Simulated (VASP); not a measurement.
# Fe (P6_3/mmc) in VASP: further runs

The runs below take Fe through electric field gradients, with PBEsol.

Program: VASP 6.6.1. These are calculated values, not measurements. Logs are shortened: lines on timing, memory, paths and dates and some standing lists are left out, and cuts for length are marked.

## 1. The cell of the first run

Symmetry: P6_3/mmc, No. 194, hexagonal system. The conventional cell has a = 2.384 Å, b = 2.384 Å, c = 3.764 Å, α = 90.00°, β = 90.00°, γ = 120.00°. Within 3.1 Å of Fe (site symmetry -6m2) lie 12 Fe at 2.33 to 2.38 Å.

## 2. Electric field gradients, PBEsol (volume scaled by 0.94)

File INCAR:

```
SYSTEM = Fe
PREC = Accurate
ENCUT = 520
EDIFF = 1E-8
ISMEAR = -1
SIGMA = 0.08
LREAL = .False.
LASPH = .True.
NELM = 80
ALGO = Normal
ISIF = 2
LWAVE = .False.
LCHARG = .False.
GGA = PS
LEFG = .True.
NBANDS = 15
```

File KPOINTS:

```
regular mesh
0
Gamma
  17 17 10
  0 0 0
```

File POSCAR:

```
Fe
1.0
    2.3844669570      0.0000000000      0.0000000000
   -1.1922334785      2.0650089592      0.0000000000
    0.0000000000      0.0000000000      3.7635056374
Fe
2
Direct
    0.3333333333      0.6666666667      0.2500000000
    0.6666666667      0.3333333333      0.7500000000
```

Potentials or basis: VASP PAW PBE potentials, release 64 (Fe).

On the command line:

```sh
$ cat potpaw_PBE.64/Fe/POTCAR > POTCAR
$ mpirun -np 1 vasp_std > vasp.out
```

OUTCAR:

```text
SYSTEM = Fe
   PREC = Accurate
   ENCUT = 520
   EDIFF = 1E-8
   ISMEAR = -1
   LREAL = .False.
   LASPH = .True.
   NELM = 80
   ISIF = 2
   GGA = PS

 ion  position               nearest neighbor table
   1  0.333  0.667  0.250-   2 2.33   2 2.33   2 2.33   2 2.33   2 2.33   2 2.33
   2  0.667  0.333  0.750-   1 2.33   1 2.33   1 2.33   1 2.33   1 2.33   1 2.33

  LATTYP: Found a hexagonal cell.
 ALAT       =     2.3844669570
 C/A-ratio  =     1.5783425417

  Lattice vectors:

 A1 = (   2.3844669570,   0.0000000000,   0.0000000000)
 A2 = (  -1.1922334785,   2.0650089592,   0.0000000000)
 A3 = (   0.0000000000,   0.0000000000,   3.7635056374)

Analysis of symmetry for initial positions (statically):
=====================================================================
 Subroutine PRICEL returns:
 Original cell was already a primitive cell.

 Routine SETGRP: Setting up the symmetry group for a
 hexagonal supercell.

 Subroutine GETGRP returns: Found 24 space group operations
 (whereof 12 operations were pure point group operations)
 out of a pool of 24 trial point group operations.

The static configuration has the point symmetry D_3d.
 The point group associated with its full space group is D_6h.

Analysis of symmetry for dynamics (positions and initial velocities):
=====================================================================
 Subroutine PRICEL returns:
 Original cell was already a primitive cell.

 Routine SETGRP: Setting up the symmetry group for a
 hexagonal supercell.

 Subroutine GETGRP returns: Found 24 space group operations
 (whereof 12 operations were pure point group operations)
 out of a pool of 24 trial point group operations.

The dynamic configuration has the point symmetry D_3d.
 The point group associated with its full space group is D_6h.

 Subroutine INISYM returns: Found 24 space group operations
 (whereof 12 operations are pure point group operations),
 and found     1 'primitive' translations

----------------------------------------------------------------------------------------

                                     Primitive cell

  volume of cell :      18.5313

  direct lattice vectors                    reciprocal lattice vectors
     2.384466957  0.000000000  0.000000000     0.419380943  0.242129700  0.000000000
    -1.192233478  2.065008959  0.000000000     0.000000000  0.484259400  0.000000000
     0.000000000  0.000000000  3.763505637     0.000000000  0.000000000  0.265709712

  length of vectors
     2.384466957  2.384466957  3.763505637     0.484259400  0.484259400  0.265709712

  position of ions in fractional coordinates (direct lattice)
     0.333333333  0.666666667  0.250000000
     0.666666667  0.333333333  0.750000000

  ion indices of the primitive-cell ions
   primitive index   ion index
                 1           1
                 2           2

----------------------------------------------------------------------------------------

 KPOINTS: regular mesh

Automatic generation of k-mesh.
 Grid dimensions read from file:
 generate k-points for:   17   17   10

 Generating k-lattice:

  Cartesian coordinates                     Fractional coordinates (reciprocal lattice)
     0.024669467  0.014242924  0.000000000     0.058823529 -0.000000000  0.000000000
     0.000000000  0.028485847  0.000000000     0.000000000  0.058823529  0.000000000
     0.000000000  0.000000000  0.026570971     0.000000000  0.000000000  0.100000000

  Length of vectors
     0.028485847  0.028485847  0.026570971

  Shift w.r.t. Gamma in fractional coordinates (k-lattice)
     0.000000000  0.000000000  0.000000000

 Subroutine IBZKPT returns following result:
 ===========================================

 Found    198 irreducible k-points:

 Following reciprocal coordinates:
            Coordinates               Weight
  0.000000  0.000000  0.000000      1.000000
  0.058824  0.000000  0.000000      6.000000
  0.117647  0.000000  0.000000      6.000000
  0.176471  0.000000  0.000000      6.000000
  0.235294  0.000000  0.000000      6.000000
  0.294118  0.000000  0.000000      6.000000
[... 16 lines left out ...]
  0.411765  0.117647  0.000000     12.000000
  0.176471  0.176471  0.000000      6.000000
 [... further k-points ...]
   k-points           NKPTS =    198   k-points in BZ     NKDIM =    198   number of bands    NBANDS=     15
   number of dos      NEDOS =    301   number of ions     NIONS =      2
   total plane-waves  NPLWV =   9072
   dimension x,y,z NGX =    18 NGY =   18 NGZ =   28
   dimension x,y,z NGXF=    36 NGYF=   36 NGZF=   56
   ions per type =               2
   NGX,Y,Z   is equivalent  to a cutoff of  12.55, 12.55, 12.37 a.u.
   NGXF,Y,Z  is equivalent  to a cutoff of  25.10, 25.10, 24.74 a.u.
 SYSTEM =  Fe
   PREC   = accura    normal or accurate (medium, high low for compatibility)
   ISTART =      0    job   : 0-new  1-cont  2-samecut
   ICHARG =      2    charge: 1-file 2-atom 10-const
   ISPIN  =      1    spin polarized calculation?
   LNONCOLLINEAR =      F non collinear calculations
   LSORBIT =      F    spin-orbit coupling
   LASPH  =      T    aspherical Exc in radial PAW
   ENCUT  =  520.0 eV  38.22 Ry    6.18 a.u.   4.43  4.43  7.00*2*pi/ulx,y,z
   NELM   =     80;   NELMIN=  2; NELMDL= -5     # of ELM steps
   EDIFF  = 0.1E-07   stopping-criterion for ELM
   LREAL  =      F    real-space projection
   EDIFFG = 0.1E-06   stopping-criterion for IOM
   NSW    =      0    number of steps for IOM
   IBRION =     -1    ionic relax: 0-MD 1-quasi-New 2-CG
   NFREE  =      0    steps in history (QN), initial steepest desc. (CG)
   ISIF   =      2    stress and relaxation
   ISYM   =      2    0-nonsym 1-usesym 2-fastsym
   POTIM  = 0.5000    time-step for ionic-motion
   TEBEG  =    0.0;   TEEND  =   0.0 temperature during run
   PSTRESS=    0.0 pullay stress
   NELECT =      16.0000    total number of electrons
   NUPDOWN=      -1.0000    fix difference up-down
   EMIN   =  10.00;   EMAX   =-10.00  energy-range for DOS
   EFERMI =   0.00;   METHOD = LEGACY
   ISMEAR =    -1;   SIGMA  =   0.08  broadening in eV -4-tet -1-fermi 0-gaus
   EFERMI_NEDOS =   21; number of points for ismear=-14 and -15
   IALGO  =     38    algorithm
   IMIX   =      4    mixing-type and parameters
     AMIX     =   0.40;   BMIX     =  1.00
     AMIX_MAG =   1.60;   BMIX_MAG =  1.00
  volume/ion in A,a.u.               =       9.27        62.53
  Fermi-wavevector in a.u.,A,eV,Ry     =   1.558881  2.945857 33.063641  2.430109
  Thomas-Fermi vector in A             =   2.662321
   LORBIT       =      0    0 simple, 1 ext, 2 COOP (PROOUT), +10 PAW based schemes
   GGA     = PS    functional components
   LHFCALC =     F    Hartree Fock is set to
   AEXX    =    0.0000 exact exchange contribution
   IVDW    =     0    specifies the selected vdW correction
   LEPSILON=     F    determine dielectric tensor
   LRPA    =     F    only Hartree local field effects (RPA)
 non-spin polarized calculation
  energy-cutoff  :      520.00
  volume of cell :       18.53
 maximum number of plane-waves:       523
 NGX is ok and might be reduce to    18
   NGX =  9   NGY =  9   NGZ = 13

 number of electron      16.0000000 magnetization

 Free energy of the ion-electron system (eV)
  ---------------------------------------------------
  ext. energy  EPLUGINS =         0.00000000
  ---------------------------------------------------
  free energy    TOTEN  =       -17.82902203 eV

  energy without entropy =      -17.78021973  energy(sigma->0) =      -17.80462088

 E-fermi :   7.8827     XC(G=0): -14.5180

 val. band max:        7.8819268445   @ k =   0.2941   0.0000   0.0000
 cond. band min:       7.8905328452   @ k =   0.1765   0.1176   0.2000
 fundamental gap:      0.0086060006
 Fermi energy:         7.8827347338

 k-point     1 :       0.0000    0.0000    0.0000
  band No.  band energies     occupation
      1      -1.6408      2.00000
      2       2.3107      2.00000
      3       5.9637      2.00000
      4       5.9637      2.00000
      5       6.1301      2.00000
      6       6.5108      2.00000
      7       6.5108      2.00000
      8       6.8994      1.99999
      9       6.8994      1.99999
     10       8.4564      0.00154
     11       8.7015      0.00007
     12       8.7015      0.00007
     13      17.6697      0.00000
     14      30.5076      0.00000
     15      34.5033      0.00000

 k-point     2 :       0.0588    0.0000    0.0000
  band No.  band energies     occupation
      1      -1.5014      2.00000
      2       2.4037      2.00000
      3       5.7543      2.00000
      4       6.0470      2.00000
      5       6.3055      2.00000
      6       6.4687      2.00000
      7       6.5838      2.00000
      8       6.7949      2.00000
      9       6.8405      2.00000
     10       7.5403      1.97271
     11       8.7307      0.00005
     12       9.7940      0.00000
     13      17.6723      0.00000
     14      30.0944      0.00000
     15      33.1791      0.00000

 k-point     3 :       0.1176    0.0000    0.0000
  band No.  band energies     occupation
      1      -1.0925      2.00000
      2       2.6597      2.00000
      3       5.4346      2.00000
      4       6.2313      2.00000
      5       6.2905      2.00000
      6       6.3258      2.00000
      7       6.5824      2.00000
      8       6.6829      2.00000
      9       6.7959      2.00000
     10       7.0112      1.99996
     11       8.8039      0.00002
     12      11.1067      0.00000
     13      17.6841      0.00000
     14      28.5032      0.00000
     15      31.8812      0.00000
[... 343 lines left out ...]
 k-point    23 :       0.4118    0.1176    0.0000
  band No.  band energies     occupation
      1       2.9468      2.00000
      2       3.1654      2.00000
      3       3.1722      2.00000
      4       5.1787      2.00000
      5       5.5368      2.00000
      6       6.0729      2.00000
      7       6.6952      2.00000
      8       8.7607      0.00003
      9       8.8966      0.00001
     10       9.0424      0.00000
     11      11.1763      0.00000
     12      13.9476      0.00000
     13      20.3681      0.00000
     14      21.0469      0.00000
     15      21.9766      0.00000

 k-point    24 :       0.1765    0.1765    0.0000
  band No.  band energies     occupation
      1       1.5590      2.00000
      2       3.7158      2.00000
      3       4.0724      2.00000
      4       4.2555      2.00000
      5       5.6954      2.00000
      6       6.1539      2.00000
      7       6.6066      2.00000
      8       7.3412      1.99770
      9       8.0018      0.36826
     10       8.6148      0.00021
     11       8.9536      0.00000
     12      15.8891      0.00000
     13      18.0004      0.00000
     14      22.2549      0.00000
     15      23.1825      0.00000

 [... further k-points ...]
[... 5 lines left out ...]
  --------------------------------------------------------------------------------------
  -------------------------------------------------------------------------------------
  Total        2.3460808      2.3460808      2.5496337      0.0000000     -0.0000000      0.0000000
  in kB      202.8372595    202.8372595    220.4360167      0.0000000     -0.0000000      0.0000000
  external PRESSURE =     208.7035119 kB  Pullay stress =       0.0000000 kB

 VOLUME and BASIS-vectors are now :
 -----------------------------------------------------------------------------
  energy-cutoff  :      520.00
  volume of cell :       18.53
      direct lattice vectors                 reciprocal lattice vectors
     2.384466957  0.000000000  0.000000000     0.419380943  0.242129700  0.000000000
    -1.192233478  2.065008959  0.000000000     0.000000000  0.484259400  0.000000000
     0.000000000  0.000000000  3.763505637     0.000000000  0.000000000  0.265709712

 POSITION                                       TOTAL-FORCE (eV/Angst)
 -----------------------------------------------------------------------------------
     -0.00000      1.37667      0.94088         0.000000     -0.000000      0.000000
      1.19223      0.68834      2.82263        -0.000000      0.000000      0.000000
 -----------------------------------------------------------------------------------
    total drift:                                0.000000     -0.000000     -0.000000

  FREE ENERGIE OF THE ION-ELECTRON SYSTEM (eV)
  ---------------------------------------------------
  free  energy   TOTEN  =       -17.8290220316 eV

  energy  without entropy=      -17.7802197301  energy(sigma->0) =      -17.80462088

 Electric field gradients (V/A^2)
---------------------------------------------------------------------
 ion       V_xx      V_yy      V_zz      V_xy      V_xz      V_yz
---------------------------------------------------------------------
   1       4.555     4.556    -9.111     0.001     0.000    -0.000
   2       4.555     4.556    -9.111     0.001    -0.000     0.000
---------------------------------------------------------------------

 Electric field gradients after diagonalization (V/A^2)
 (convention: |V_zz| > |V_xx| > |V_yy|)
----------------------------------------------------------------------
 ion       V_xx      V_yy      V_zz     asymmetry (V_yy - V_xx)/ V_zz
----------------------------------------------------------------------
   1       4.556     4.554    -9.111       0.000
   2       4.556     4.554    -9.111       0.000
----------------------------------------------------------------------

           NMR quadrupolar parameters

 Cq : quadrupolar parameter    Cq=e*Q*V_zz/h
 eta: asymmetry parameters     (V_yy - V_xx)/ V_zz
 Q  : nuclear electric quadrupole moment in mb (millibarn)
----------------------------------------------------------------------
 ion       Cq(MHz)       eta       Q (mb)
----------------------------------------------------------------------
   1      -0.022       0.000       1.000
   2      -0.022       0.000       1.000
----------------------------------------------------------------------
```

Run time: 37 s. Hardware: 1 thread of AMD EPYC 9R14 (Zen 4), shared host; peak memory 0.13 GiB.

Results:

* Free energy: -17.8290 eV
* Pressure: 20.9 GPa
* Band gap on the k mesh: zero (band 8 reaches 8.84 eV, above the bottom of band 9 at 6.74 eV)

Stress tensor (GPa, compression positive):
```
20.28  0.00  0.00
 0.00 20.28  0.00
 0.00  0.00 22.04
```

Levels at points of the mesh, in eV from the Fermi level:
```tsv
k point	band 4	band 5	band 6	band 7	band 8	band 9	band 10	band 11	band 12	band 13
(0.00, 0.00, 0.00)	-1.92	-1.75	-1.37	-1.37	-0.98	-0.98	0.57	0.82	0.82	9.79
(0.00, 0.00, 0.50)	-2.36	-2.05	-2.05	-2.05	-2.05	0.37	0.37	0.37	0.37	18.35
```

Electric field gradients, principal values (V/Å²):
```
atom  least  middle  greatest (by size)
1 Fe  4.554   4.556              -9.111
2 Fe  4.554   4.556              -9.111
```

Caveat: without QUAD_EFG the Cq values of the log hold for a quadrupole moment of 1 mb, not for the nuclei; the PAW data sets were made with another functional, which shifts forces and pressure a little; the run has no spin polarisation. Spin polarisation is off, so any magnetic state and its effect on volume and gap are missing.

(Part 1 of 3 ends here.)
